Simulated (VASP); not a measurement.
# MgSc (Pm-3m) in VASP: relaxation of cell and atoms with LDA

Aim: the relaxation of cell and atoms of MgSc with LDA.

Program: VASP 6.6.1. These are calculated values, not measurements. Logs are shortened: lines on timing, memory, paths and dates and some standing lists are left out, and cuts for length are marked.

## Step 1: The cell of the first run

Symmetry: Pm-3m, No. 221, cubic system. Conventional cell: a = 3.511 Å, b = 3.511 Å, c = 3.511 Å, α = 90.00°, β = 90.00°, γ = 90.00°. Mg (site symmetry m-3m) has 8 Sc at 3.04 Å and 6 Mg at 3.51 Å within 4.0 Å. Sc (site symmetry m-3m) has 8 Mg at 3.04 Å and 6 Sc at 3.51 Å within 4.0 Å.

## Step 2: Relaxation of cell and atoms, LDA

INCAR reads:

```
SYSTEM = MgSc
PREC = Accurate
ENCUT = 600
EDIFF = 1E-7
ISMEAR = 0
SIGMA = 0.05
LREAL = .False.
LASPH = .True.
NELM = 120
ALGO = Normal
ISIF = 3
LWAVE = .False.
LCHARG = .False.
GGA = CA
IBRION = 2
NSW = 80
EDIFFG = -0.02
GGA_COMPAT = .False.
NELMIN = 4
```

KPOINTS reads:

```
regular mesh
0
Gamma
  7 7 7
  0 0 0
```

POSCAR reads:

```
MgSc
1.0
    3.5111369890      0.0000000000      0.0000000000
    0.0000000000      3.5111369890      0.0000000000
    0.0000000000      0.0000000000      3.5111369890
Mg Sc
1 1
Direct
    0.0000000000      0.0000000000      0.0000000000
    0.5000000000      0.5000000000      0.5000000000
```

Potentials or basis: VASP PAW LDA potentials, release 64 (Mg, Sc_sv).

The run is started by

```console
cat potpaw_LDA.64/Mg/POTCAR potpaw_LDA.64/Sc_sv/POTCAR > POTCAR
mpirun -np 1 vasp_std > vasp.out
```

OUTCAR:

```text
SYSTEM = MgSc
   PREC = Accurate
   ENCUT = 600
   EDIFF = 1E-7
   ISMEAR = 0
   LREAL = .False.
   LASPH = .True.
   NELM = 120
   ISIF = 3
   GGA = CA
   IBRION = 2
   NSW = 80
   EDIFFG = -0.02
   NELMIN = 4

 ion  position               nearest neighbor table
   1  0.000  0.000  0.000-   2 3.04   2 3.04   2 3.04   2 3.04   2 3.04   2 3.04   2 3.04   2 3.04

   2  0.500  0.500  0.500-   1 3.04   1 3.04   1 3.04   1 3.04   1 3.04   1 3.04   1 3.04   1 3.04

  LATTYP: Found a simple cubic cell.
 ALAT       =     3.5111369890

  Lattice vectors:

 A1 = (   3.5111369890,   0.0000000000,   0.0000000000)
 A2 = (   0.0000000000,   3.5111369890,   0.0000000000)
 A3 = (   0.0000000000,   0.0000000000,   3.5111369890)

Analysis of symmetry for initial positions (statically):
=====================================================================
 Subroutine PRICEL returns:
 Original cell was already a primitive cell.

 Routine SETGRP: Setting up the symmetry group for a
 simple cubic supercell.

 Subroutine GETGRP returns: Found 48 space group operations
 (whereof 48 operations were pure point group operations)
 out of a pool of 48 trial point group operations.

The static configuration has the point symmetry O_h .

Analysis of symmetry for dynamics (positions and initial velocities):
=====================================================================
 Subroutine PRICEL returns:
 Original cell was already a primitive cell.

 Routine SETGRP: Setting up the symmetry group for a
 simple cubic supercell.

 Subroutine GETGRP returns: Found 48 space group operations
 (whereof 48 operations were pure point group operations)
 out of a pool of 48 trial point group operations.

The dynamic configuration has the point symmetry O_h .

 Subroutine INISYM returns: Found 48 space group operations
 (whereof 48 operations are pure point group operations),
 and found     1 'primitive' translations

----------------------------------------------------------------------------------------

                                     Primitive cell

  volume of cell :      43.2856

  direct lattice vectors                    reciprocal lattice vectors
     3.511136989  0.000000000  0.000000000     0.284808027  0.000000000  0.000000000
     0.000000000  3.511136989  0.000000000     0.000000000  0.284808027  0.000000000
     0.000000000  0.000000000  3.511136989     0.000000000  0.000000000  0.284808027

  length of vectors
     3.511136989  3.511136989  3.511136989     0.284808027  0.284808027  0.284808027

  position of ions in fractional coordinates (direct lattice)
     0.000000000  0.000000000  0.000000000
     0.500000000  0.500000000  0.500000000

  ion indices of the primitive-cell ions
   primitive index   ion index
                 1           1
                 2           2

----------------------------------------------------------------------------------------

 KPOINTS: regular mesh

Automatic generation of k-mesh.
 Grid dimensions read from file:
 generate k-points for:    7    7    7

 Generating k-lattice:

  Cartesian coordinates                     Fractional coordinates (reciprocal lattice)
     0.040686861  0.000000000  0.000000000     0.142857143  0.000000000  0.000000000
     0.000000000  0.040686861  0.000000000     0.000000000  0.142857143  0.000000000
     0.000000000  0.000000000  0.040686861     0.000000000  0.000000000  0.142857143

  Length of vectors
     0.040686861  0.040686861  0.040686861

  Shift w.r.t. Gamma in fractional coordinates (k-lattice)
     0.000000000  0.000000000  0.000000000

 Subroutine IBZKPT returns following result:
 ===========================================

 Found     20 irreducible k-points:

 Following reciprocal coordinates:
            Coordinates               Weight
  0.000000  0.000000  0.000000      1.000000
  0.142857  0.000000  0.000000      6.000000
  0.285714  0.000000  0.000000      6.000000
  0.428571  0.000000  0.000000      6.000000
  0.142857  0.142857  0.000000     12.000000
  0.285714  0.142857  0.000000     24.000000
[... 12 lines left out ...]
  0.428571  0.428571  0.285714     24.000000
  0.428571  0.428571  0.428571      8.000000
   k-points           NKPTS =     20   k-points in BZ     NKDIM =     20   number of bands    NBANDS=     10
   number of dos      NEDOS =    301   number of ions     NIONS =      2
   total plane-waves  NPLWV =  21952
   dimension x,y,z NGX =    28 NGY =   28 NGZ =   28
   dimension x,y,z NGXF=    56 NGYF=   56 NGZF=   56
   ions per type =               1   1
   NGX,Y,Z   is equivalent  to a cutoff of  13.26, 13.26, 13.26 a.u.
   NGXF,Y,Z  is equivalent  to a cutoff of  26.51, 26.51, 26.51 a.u.
 SYSTEM =  MgSc
   PREC   = accura    normal or accurate (medium, high low for compatibility)
   ISTART =      0    job   : 0-new  1-cont  2-samecut
   ICHARG =      2    charge: 1-file 2-atom 10-const
   ISPIN  =      1    spin polarized calculation?
   LNONCOLLINEAR =      F non collinear calculations
   LSORBIT =      F    spin-orbit coupling
   LASPH  =      T    aspherical Exc in radial PAW
   ENCUT  =  600.0 eV  44.10 Ry    6.64 a.u.   7.01  7.01  7.01*2*pi/ulx,y,z
   NELM   =    120;   NELMIN=  4; NELMDL= -5     # of ELM steps
   EDIFF  = 0.1E-06   stopping-criterion for ELM
   LREAL  =      F    real-space projection
   EDIFFG = -.2E-01   stopping-criterion for IOM
   NSW    =     80    number of steps for IOM
   IBRION =      2    ionic relax: 0-MD 1-quasi-New 2-CG
   NFREE  =      1    steps in history (QN), initial steepest desc. (CG)
   ISIF   =      3    stress and relaxation
   ISYM   =      2    0-nonsym 1-usesym 2-fastsym
   POTIM  = 0.5000    time-step for ionic-motion
   TEBEG  =    0.0;   TEEND  =   0.0 temperature during run
   PSTRESS=    0.0 pullay stress
   NELECT =      13.0000    total number of electrons
   NUPDOWN=      -1.0000    fix difference up-down
   EMIN   =  10.00;   EMAX   =-10.00  energy-range for DOS
   EFERMI =   0.00;   METHOD = LEGACY
   ISMEAR =     0;   SIGMA  =   0.05  broadening in eV -4-tet -1-fermi 0-gaus
   EFERMI_NEDOS =   21; number of points for ismear=-14 and -15
   IALGO  =     38    algorithm
   IMIX   =      4    mixing-type and parameters
     AMIX     =   0.40;   BMIX     =  1.00
     AMIX_MAG =   1.60;   BMIX_MAG =  1.00
  volume/ion in A,a.u.               =      21.64       146.05
  Fermi-wavevector in a.u.,A,eV,Ry     =   1.096331  2.071764 16.353395  1.201941
  Thomas-Fermi vector in A             =   2.232671
   LORBIT       =      0    0 simple, 1 ext, 2 COOP (PROOUT), +10 PAW based schemes
   GGA     = CA    functional components
   LHFCALC =     F    Hartree Fock is set to
   AEXX    =    0.0000 exact exchange contribution
   IVDW    =     0    specifies the selected vdW correction
   LEPSILON=     F    determine dielectric tensor
   LRPA    =     F    only Hartree local field effects (RPA)
 conjugate gradient relaxation of ions
 non-spin polarized calculation
 Gauss-broadening in eV      SIGMA  =   0.05
  energy-cutoff  :      600.00
  volume of cell :       43.29
 maximum number of plane-waves:      1457
   NGX = 15   NGY = 15   NGZ = 15

--------------------------------------- Ionic step        1  -------------------------------------------

 number of electron      13.0000005 magnetization

 Free energy of the ion-electron system (eV)
  ---------------------------------------------------
  ext. energy  EPLUGINS =         0.00000000
  ---------------------------------------------------
  free energy    TOTEN  =        -8.69188635 eV

  energy without entropy =       -8.68929326  energy(sigma->0) =       -8.69058980

------------------------ aborting loop because EDIFF is reached ----------------------------------------

  FORCE on cell =-STRESS in cart. coord.  units (eV):
  Direction    XX          YY          ZZ          XY          YZ          ZX
  --------------------------------------------------------------------------------------
  -------------------------------------------------------------------------------------
  Total       -0.0506803     -0.0506803     -0.0506803     -0.0000000      0.0000000     -0.0000000
  in kB       -1.8758867     -1.8758867     -1.8758867     -0.0000000      0.0000000     -0.0000000
  external PRESSURE =      -1.8758867 kB  Pullay stress =       0.0000000 kB

 VOLUME and BASIS-vectors are now :
 -----------------------------------------------------------------------------
  energy-cutoff  :      600.00
  volume of cell :       43.29
      direct lattice vectors                 reciprocal lattice vectors
     3.511136989  0.000000000  0.000000000     0.284808027  0.000000000  0.000000000
     0.000000000  3.511136989  0.000000000     0.000000000  0.284808027  0.000000000
     0.000000000  0.000000000  3.511136989     0.000000000  0.000000000  0.284808027

 POSITION                                       TOTAL-FORCE (eV/Angst)
 -----------------------------------------------------------------------------------
      0.00000      0.00000      0.00000         0.000000      0.000000      0.000000
      1.75557      1.75557      1.75557         0.000000      0.000000      0.000000
 -----------------------------------------------------------------------------------
    total drift:                                0.000000      0.000000      0.000000

  FREE ENERGIE OF THE ION-ELECTRON SYSTEM (eV)
  ---------------------------------------------------
  free  energy   TOTEN  =        -8.6918863468 eV

  energy  without entropy=       -8.6892932572  energy(sigma->0) =       -8.69058980

--------------------------------------- Ionic step        2  -------------------------------------------

 number of electron      13.0000004 magnetization

 Free energy of the ion-electron system (eV)
  ---------------------------------------------------
  ext. energy  EPLUGINS =         0.00000000
  ---------------------------------------------------
  free energy    TOTEN  =        -8.69197163 eV

  energy without entropy =       -8.68937708  energy(sigma->0) =       -8.69067436

 E-fermi :   3.3894     XC(G=0):  -9.8276

 val. band max:        3.2637024225   @ k =   0.1429   0.0000   0.0000
 cond. band min:       3.4223104599   @ k =   0.4286   0.2857   0.1429
 fundamental gap:      0.1586080374
 Fermi energy:         3.3894253815

 k-point     1 :       0.0000    0.0000    0.0000
  band No.  band energies     occupation
      1     -45.6291      2.00000
      2     -24.5573      2.00000
      3     -24.5573      2.00000
      4     -24.5573      2.00000
      5      -2.7988      2.00000
      6       3.1558      2.00000
      7       3.1558      2.00000
      8       5.8979      0.00000
      9       5.8979      0.00000
     10       5.8979      0.00000

 k-point     2 :       0.1429    0.0000    0.0000
  band No.  band energies     occupation
      1     -45.6275      2.00000
      2     -24.5793      2.00000
      3     -24.5555      2.00000
      4     -24.5555      2.00000
      5      -2.5239      2.00000
      6       3.0634      2.00000
      7       3.2637      1.99962
      8       5.5822      0.00000
      9       5.5822      0.00000
     10       5.9256      0.00000

 k-point     3 :       0.2857    0.0000    0.0000
  band No.  band energies     occupation
      1     -45.6237      2.00000
      2     -24.6284      2.00000
      3     -24.5513      2.00000
      4     -24.5513      2.00000
      5      -1.7295      2.00000
      6       2.3963      2.00000
      7       3.5302      0.00007
      8       5.0565      0.00000
      9       5.0565      0.00000
     10       5.9890      0.00000
[... 196 lines left out ...]
 k-point    19 :       0.4286    0.4286    0.2857
  band No.  band energies     occupation
      1     -45.6073      2.00000
      2     -24.6456      2.00000
      3     -24.6452      2.00000
      4     -24.6047      2.00000
      5       1.4970      2.00000
      6       2.5768      2.00000
      7       2.6226      2.00000
      8       4.4249      0.00000
      9       5.5447      0.00000
     10       5.6029      0.00000

 k-point    20 :       0.4286    0.4286    0.4286
  band No.  band energies     occupation
      1     -45.6044      2.00000
      2     -24.6413      2.00000
      3     -24.6408      2.00000
      4     -24.6408      2.00000
      5       1.9869      2.00000
      6       2.4009      2.00000
      7       2.4009      2.00000
      8       5.7970      0.00000
      9       5.8292      0.00000
     10       5.8292      0.00000

------------------------ aborting loop because EDIFF is reached ----------------------------------------

  FORCE on cell =-STRESS in cart. coord.  units (eV):
  Direction    XX          YY          ZZ          XY          YZ          ZX
  --------------------------------------------------------------------------------------
  -------------------------------------------------------------------------------------
  Total        0.0053302      0.0053302      0.0053302     -0.0000000      0.0000000     -0.0000000
  in kB        0.1980182      0.1980182      0.1980182     -0.0000000      0.0000000     -0.0000000
  external PRESSURE =       0.1980182 kB  Pullay stress =       0.0000000 kB

 VOLUME and BASIS-vectors are now :
 -----------------------------------------------------------------------------
  energy-cutoff  :      600.00
  volume of cell :       43.13
      direct lattice vectors                 reciprocal lattice vectors
     3.506844706  0.000000000 -0.000000000     0.285156625  0.000000000 -0.000000000
    -0.000000000  3.506844706 -0.000000000    -0.000000000  0.285156625 -0.000000000
     0.000000000  0.000000000  3.506844706     0.000000000  0.000000000  0.285156625

 POSITION                                       TOTAL-FORCE (eV/Angst)
 -----------------------------------------------------------------------------------
      0.00000      0.00000      0.00000         0.000000     -0.000000     -0.000000
      1.75342      1.75342      1.75342        -0.000000      0.000000      0.000000
 -----------------------------------------------------------------------------------
    total drift:                                0.000000      0.000000      0.000000

  FREE ENERGIE OF THE ION-ELECTRON SYSTEM (eV)
  ---------------------------------------------------
  free  energy   TOTEN  =        -8.6919716344 eV

  energy  without entropy=       -8.6893770774  energy(sigma->0) =       -8.69067436

 reached required accuracy - stopping structural energy minimisation
```

It took 36 s on 1 thread of Intel Xeon 8481C, shared host; peak memory 0.15 GiB.

What came out:

| Item | Value |
| --- | --- |
| Free energy | -8.6920 eV |
| Relaxed volume | 21.56 Å³/atom |
| Relaxed cell | a = 3.507 Å, b = 3.507 Å, c = 3.507 Å, α = 90.00°, β = 90.00°, γ = 90.00° |
| Space group after relaxing (to 0.1 Å) | Pm-3m (No. 221) |
| Energy gained by relaxing | 0.0 meV/atom |
| Ionic steps | 2 |
| Pressure after relaxing | 0.0 GPa |
| Band gap on the k mesh | zero (an odd number of electrons rules out a gap without spin polarisation) |

Final structure:
```cif
data_structure
_symmetry_space_group_name_H-M 'P 1'
_symmetry_Int_Tables_number 1
_cell_length_a 3.5068
_cell_length_b 3.5068
_cell_length_c 3.5068
_cell_angle_alpha 90.000
_cell_angle_beta 90.000
_cell_angle_gamma 90.000
_cell_volume 43.13
loop_
_atom_site_label
_atom_site_type_symbol
_atom_site_fract_x
_atom_site_fract_y
_atom_site_fract_z
_atom_site_occupancy
Mg1 Mg 0.00000 0.00000 0.00000 1
Sc1 Sc 0.50000 0.50000 0.50000 1
```

Levels at points of the mesh, in eV from the Fermi level:
```csv
k point,band 4,band 5,band 6,band 7,band 8,band 9,band 10
"(0.00, 0.00, 0.00)",-27.95,-6.19,-0.23,-0.23,2.51,2.51,2.51
```

The gap in the log of VASP goes by the Fermi energy; the results here count the filled bands.